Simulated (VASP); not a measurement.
# NaAl5O2 (P4/mmm) in VASP: single point with PBE

Aim: the single point of NaAl5O2 with PBE.

Program: VASP 6.6.1. These are calculated values, not measurements. Logs are shortened: lines on timing, memory, paths and dates and some standing lists are left out, and cuts for length are marked.

## Step 1: The cell of the first run

Symmetry: P4/mmm, No. 123, tetragonal system. The conventional cell has a = 5.140 Å, b = 5.140 Å, c = 4.865 Å, α = 90.00°, β = 90.00°, γ = 90.00°. Within 3.2 Å of Na (site symmetry 4/mmm) lie 2 O at 2.43 Å and 8 Al at 2.85 Å. Within 3.1 Å of Al (site symmetry 2mm) lie 4 Al at 2.38 to 2.83 Å and 4 O at 2.83 to 2.85 Å and 2 Na at 2.85 Å. Within 3.2 Å of Al (site symmetry 4/mmm) lie 2 O at 2.43 Å and 8 Al at 2.83 Å. O (site symmetry 4/mmm) has 2 Na at 2.43 Å and 8 Al at 2.83 Å within 3.2 Å. O (site symmetry 4/mmm) has 10 Al at 2.43 to 2.85 Å within 3.2 Å.

The cell was generated, and may not be a known phase.

## Step 2: Single point, PBE

INCAR

```
PREC = Accurate ; ENCUT = 600
EDIFF = 1E-6 ; ISMEAR = 0
SIGMA = 0.2 ; LREAL = False
LASPH = True ; NELM = 120
ALGO = Normal ; ISIF = 2
LWAVE = False ; LCHARG = True
GGA = PE ; LELF = True
LVHAR = True ; NBANDS = 27
GGA_COMPAT = False
```

KPOINTS

```
regular mesh
0
Gamma
  4 4 3
```

POSCAR

```
NaAl5O2
1.0
    5.1397238941      0.0000000000      0.0000000000
    0.0000000000      5.1397238941      0.0000000000
    0.0000000000      0.0000000000      4.8647614117
Na Al O
1 5 2
Direct
    0.5000000000      0.5000000000      0.5000000000
    0.5000000000      0.0000000000      0.2450379475
    0.0000000000      0.5000000000      0.2450379475
    0.5000000000      0.0000000000      0.7549620525
    0.0000000000      0.5000000000      0.7549620525
    0.0000000000      0.0000000000      0.0000000000
    0.5000000000      0.5000000000      0.0000000000
    0.0000000000      0.0000000000      0.5000000000
```

Potentials or basis: VASP PAW PBE potentials, release 64 (Na_pv, Al, O).

Command:

```sh
$ cat potpaw_PBE.64/Na_pv/POTCAR potpaw_PBE.64/Al/POTCAR potpaw_PBE.64/O/POTCAR > POTCAR
$ mpirun -np 1 vasp_std > vasp.out
```

OUTCAR:

```text
PREC = Accurate
   ENCUT = 600
   EDIFF = 1E-6
   ISMEAR = 0
   LREAL = False
   LASPH = True
   NELM = 120
   ISIF = 2
   GGA = PE

 ion  position               nearest neighbor table
   1  0.500  0.500  0.500-   2 2.85   3 2.85   4 2.85   5 2.85   2 2.85   4 2.85   3 2.85   5 2.85

   2  0.500  0.000  0.245-   4 2.38   4 2.48   6 2.83   6 2.83   1 2.85   1 2.85
   3  0.000  0.500  0.245-   5 2.38   5 2.48   6 2.83   6 2.83   1 2.85   1 2.85
   4  0.500  0.000  0.755-   2 2.38   2 2.48   6 2.83   6 2.83   1 2.85   1 2.85
   5  0.000  0.500  0.755-   3 2.38   3 2.48   6 2.83   6 2.83   1 2.85   1 2.85
   6  0.000  0.000  0.000-   8 2.43   8 2.43   4 2.83   5 2.83   2 2.83   3 2.83   3 2.83   5 2.83
                             2 2.83   4 2.83
   7  0.500  0.500  0.000-
   8  0.000  0.000  0.500-   6 2.43   6 2.43

  LATTYP: Found a simple tetragonal cell.
 ALAT       =     5.1397238941
 C/A-ratio  =     0.9465024799

  Lattice vectors:

 A1 = (   5.1397238941,   0.0000000000,   0.0000000000)
 A2 = (   0.0000000000,   5.1397238941,   0.0000000000)
 A3 = (   0.0000000000,   0.0000000000,   4.8647614117)

Analysis of symmetry for initial positions (statically):
=====================================================================
 Subroutine PRICEL returns:
 Original cell was already a primitive cell.

 Routine SETGRP: Setting up the symmetry group for a
 simple tetragonal supercell.

 Subroutine GETGRP returns: Found 16 space group operations
 (whereof 16 operations were pure point group operations)
 out of a pool of 16 trial point group operations.

The static configuration has the point symmetry D_4h.

Analysis of symmetry for dynamics (positions and initial velocities):
=====================================================================
 Subroutine PRICEL returns:
 Original cell was already a primitive cell.

 Routine SETGRP: Setting up the symmetry group for a
 simple tetragonal supercell.

 Subroutine GETGRP returns: Found 16 space group operations
 (whereof 16 operations were pure point group operations)
 out of a pool of 16 trial point group operations.

The dynamic configuration has the point symmetry D_4h.

 Subroutine INISYM returns: Found 16 space group operations
 (whereof 16 operations are pure point group operations),
 and found     1 'primitive' translations

----------------------------------------------------------------------------------------

                                     Primitive cell

  volume of cell :     128.5112

  direct lattice vectors                    reciprocal lattice vectors
     5.139723894  0.000000000  0.000000000     0.194562981  0.000000000  0.000000000
     0.000000000  5.139723894  0.000000000     0.000000000  0.194562981  0.000000000
     0.000000000  0.000000000  4.864761412     0.000000000  0.000000000  0.205559927

  length of vectors
     5.139723894  5.139723894  4.864761412     0.194562981  0.194562981  0.205559927

  position of ions in fractional coordinates (direct lattice)
     0.500000000  0.500000000  0.500000000
     0.500000000  0.000000000  0.245037948
     0.000000000  0.500000000  0.245037948
     0.500000000  0.000000000  0.754962052
     0.000000000  0.500000000  0.754962052
     0.000000000  0.000000000  0.000000000
     0.500000000  0.500000000  0.000000000
     0.000000000  0.000000000  0.500000000

  ion indices of the primitive-cell ions
   primitive index   ion index
                 1           1
                 2           2
                 3           3
                 4           4
                 5           5
                 6           6
                 7           7
                 8           8

----------------------------------------------------------------------------------------

 KPOINTS: regular mesh

Automatic generation of k-mesh.
 Grid dimensions read from file:
 generate k-points for:    4    4    3

 Generating k-lattice:

  Cartesian coordinates                     Fractional coordinates (reciprocal lattice)
     0.048640745  0.000000000  0.000000000     0.250000000  0.000000000  0.000000000
     0.000000000  0.048640745  0.000000000     0.000000000  0.250000000  0.000000000
     0.000000000  0.000000000  0.068519976     0.000000000  0.000000000  0.333333333

  Length of vectors
     0.048640745  0.048640745  0.068519976

  Shift w.r.t. Gamma in fractional coordinates (k-lattice)
     0.000000000  0.000000000  0.000000000

 Subroutine IBZKPT returns following result:
 ===========================================

 Found     12 irreducible k-points:

 Following reciprocal coordinates:
            Coordinates               Weight
  0.000000  0.000000  0.000000      1.000000
  0.250000  0.000000  0.000000      4.000000
  0.500000  0.000000  0.000000      2.000000
  0.250000  0.250000  0.000000      4.000000
  0.500000  0.250000  0.000000      4.000000
  0.500000  0.500000  0.000000      1.000000
  0.000000  0.000000  0.333333      2.000000
  0.250000  0.000000  0.333333      8.000000
  0.500000  0.000000  0.333333      4.000000
  0.250000  0.250000  0.333333      8.000000
  0.500000  0.250000  0.333333      8.000000
  0.500000  0.500000  0.333333      2.000000
   k-points           NKPTS =     12   k-points in BZ     NKDIM =     12   number of bands    NBANDS=     27
   number of dos      NEDOS =    301   number of ions     NIONS =      8
   total plane-waves  NPLWV =  70560
   dimension x,y,z NGX =    42 NGY =   42 NGZ =   40
   dimension x,y,z NGXF=    84 NGYF=   84 NGZF=   80
   ions per type =               1   5   2
   NGX,Y,Z   is equivalent  to a cutoff of  13.59, 13.59, 13.67 a.u.
   NGXF,Y,Z  is equivalent  to a cutoff of  27.17, 27.17, 27.34 a.u.
 SYSTEM =  unknown system
   PREC   = accura    normal or accurate (medium, high low for compatibility)
   ISTART =      0    job   : 0-new  1-cont  2-samecut
   ICHARG =      2    charge: 1-file 2-atom 10-const
   ISPIN  =      1    spin polarized calculation?
   LNONCOLLINEAR =      F non collinear calculations
   LSORBIT =      F    spin-orbit coupling
   LASPH  =      T    aspherical Exc in radial PAW
   ENCUT  =  600.0 eV  44.10 Ry    6.64 a.u.  10.27 10.27  9.72*2*pi/ulx,y,z
   NELM   =    120;   NELMIN=  2; NELMDL= -5     # of ELM steps
   EDIFF  = 0.1E-05   stopping-criterion for ELM
   LREAL  =      F    real-space projection
   EDIFFG = 0.1E-04   stopping-criterion for IOM
   NSW    =      0    number of steps for IOM
   IBRION =     -1    ionic relax: 0-MD 1-quasi-New 2-CG
   NFREE  =      0    steps in history (QN), initial steepest desc. (CG)
   ISIF   =      2    stress and relaxation
   ISYM   =      2    0-nonsym 1-usesym 2-fastsym
   POTIM  = 0.5000    time-step for ionic-motion
   TEBEG  =    0.0;   TEEND  =   0.0 temperature during run
   PSTRESS=    0.0 pullay stress
   NELECT =      34.0000    total number of electrons
   NUPDOWN=      -1.0000    fix difference up-down
   EMIN   =  10.00;   EMAX   =-10.00  energy-range for DOS
   EFERMI =   0.00;   METHOD = LEGACY
   ISMEAR =     0;   SIGMA  =   0.20  broadening in eV -4-tet -1-fermi 0-gaus
   EFERMI_NEDOS =   21; number of points for ismear=-14 and -15
   IALGO  =     38    algorithm
   IMIX   =      4    mixing-type and parameters
     AMIX     =   0.40;   BMIX     =  1.00
     AMIX_MAG =   1.60;   BMIX_MAG =  1.00
  volume/ion in A,a.u.               =      16.06       108.40
  Fermi-wavevector in a.u.,A,eV,Ry     =   1.050963  1.986032 15.027951  1.104523
  Thomas-Fermi vector in A             =   2.185987
   LORBIT       =      0    0 simple, 1 ext, 2 COOP (PROOUT), +10 PAW based schemes
   GGA     = PE    functional components
   LHFCALC =     F    Hartree Fock is set to
   AEXX    =    0.0000 exact exchange contribution
   IVDW    =     0    specifies the selected vdW correction
   LEPSILON=     F    determine dielectric tensor
   LRPA    =     F    only Hartree local field effects (RPA)
 non-spin polarized calculation
 Gauss-broadening in eV      SIGMA  =   0.20
  energy-cutoff  :      600.00
  volume of cell :      128.51
 maximum number of plane-waves:      4348
 NGX is ok and might be reduce to    42
   NGX = 21   NGY = 21   NGZ = 19

 number of electron      34.0000000 magnetization

 Free energy of the ion-electron system (eV)
  ---------------------------------------------------
  ext. energy  EPLUGINS =         0.00000000
  ---------------------------------------------------
  free energy    TOTEN  =       -29.32819619 eV

  energy without entropy =      -29.26941306  energy(sigma->0) =      -29.29880462

 E-fermi :   5.4699     XC(G=0):  -9.7080

 val. band max:        5.4546259225   @ k =   0.5000   0.2500   0.0000
 cond. band min:       5.5190675503   @ k =   0.5000   0.0000   0.0000
 fundamental gap:      0.0644416278
 Fermi energy:         5.4699114652

 k-point     1 :       0.0000    0.0000    0.0000
  band No.  band energies     occupation
      1     -18.5866      2.00000
      2     -18.5866      2.00000
      3     -18.4514      2.00000
      4     -11.8351      2.00000
      5     -11.4276      2.00000
      6      -2.6767      2.00000
[... 19 lines left out ...]
     26      11.1756      0.00000
     27      11.7250      0.00000

 k-point     2 :       0.2500    0.0000    0.0000
  band No.  band energies     occupation
      1     -18.5875      2.00000
      2     -18.5865      2.00000
      3     -18.4513      2.00000
      4     -11.8195      2.00000
      5     -11.4282      2.00000
      6      -2.5880      2.00000
[... 19 lines left out ...]
     26      10.5686      0.00000
     27      10.6472      0.00000

 k-point     3 :       0.5000    0.0000    0.0000
  band No.  band energies     occupation
      1     -18.5884      2.00000
      2     -18.5865      2.00000
      3     -18.4512      2.00000
      4     -11.8034      2.00000
      5     -11.4290      2.00000
      6      -2.3402      2.00000
[... 234 lines left out ...]
      1     -18.5881      2.00000
      2     -18.5872      2.00000
      3     -18.4606      2.00000
      4     -11.7755      2.00000
      5     -11.3797      2.00000
      6      -2.1028      2.00000
[... 19 lines left out ...]
     26      10.8276      0.00000
     27      11.2592      0.00000

 k-point    12 :       0.5000    0.5000    0.3333
  band No.  band energies     occupation
      1     -18.5880      2.00000
      2     -18.5880      2.00000
      3     -18.4605      2.00000
      4     -11.7695      2.00000
      5     -11.3725      2.00000
      6      -1.5793      2.00000
[... 19 lines left out ...]
     26      10.5775      0.00000
     27      10.6475      0.00000

------------------------ aborting loop because EDIFF is reached ----------------------------------------

  FORCE on cell =-STRESS in cart. coord.  units (eV):
  Direction    XX          YY          ZZ          XY          YZ          ZX
  --------------------------------------------------------------------------------------
  -------------------------------------------------------------------------------------
  Total        0.2059802      0.2059802     -0.1360784      0.0000000      0.0000000      0.0000000
  in kB        2.5679992      2.5679992     -1.6965181      0.0000000      0.0000000      0.0000000
  external PRESSURE =       1.1464934 kB  Pullay stress =       0.0000000 kB

 VOLUME and BASIS-vectors are now :
 -----------------------------------------------------------------------------
  energy-cutoff  :      600.00
  volume of cell :      128.51
      direct lattice vectors                 reciprocal lattice vectors
     5.139723894  0.000000000  0.000000000     0.194562981  0.000000000  0.000000000
     0.000000000  5.139723894  0.000000000     0.000000000  0.194562981  0.000000000
     0.000000000  0.000000000  4.864761412     0.000000000  0.000000000  0.205559927

 POSITION                                       TOTAL-FORCE (eV/Angst)
 -----------------------------------------------------------------------------------
      2.56986      2.56986      2.43238         0.000000     -0.000000      0.000000
      2.56986      0.00000      1.19205        -0.000000     -0.000000     -0.006708
      0.00000      2.56986      1.19205        -0.000000      0.000000     -0.006708
      2.56986      0.00000      3.67271        -0.000000     -0.000000      0.006708
      0.00000      2.56986      3.67271         0.000000      0.000000      0.006708
      0.00000      0.00000      0.00000         0.000000     -0.000000      0.000000
      2.56986      2.56986      0.00000         0.000000     -0.000000      0.000000
      0.00000      0.00000      2.43238         0.000000     -0.000000      0.000000
 -----------------------------------------------------------------------------------
    total drift:                                0.000000     -0.000000     -0.000000

  FREE ENERGIE OF THE ION-ELECTRON SYSTEM (eV)
  ---------------------------------------------------
  free  energy   TOTEN  =       -29.3281961852 eV

  energy  without entropy=      -29.2694130627  energy(sigma->0) =      -29.29880462
```

Run time: 66 s. Hardware: 1 thread of Intel Xeon (Emerald Rapids), shared host; peak memory 0.26 GiB.

Results:

| Quantity | Value |
| --- | --- |
| Free energy | -29.3282 eV |
| Pressure | 0.1 GPa |
| Largest force | 0.007 eV/Å |
| Band gap on the k mesh | zero (bands 17 and 18 overlap by 0.50 eV) |

Forces on the atoms (eV/Å):
```
Na   0.000  0.000  0.000
Al   0.000  0.000 -0.007
Al   0.000  0.000 -0.007
Al   0.000  0.000  0.007
Al   0.000  0.000  0.007
Al   0.000  0.000  0.000
O    0.000  0.000  0.000
O    0.000  0.000  0.000
```

Caveat: the k points lie up to 0.43 Å⁻¹ apart.

The gap in the log of VASP goes by the Fermi energy; the results here count the filled bands.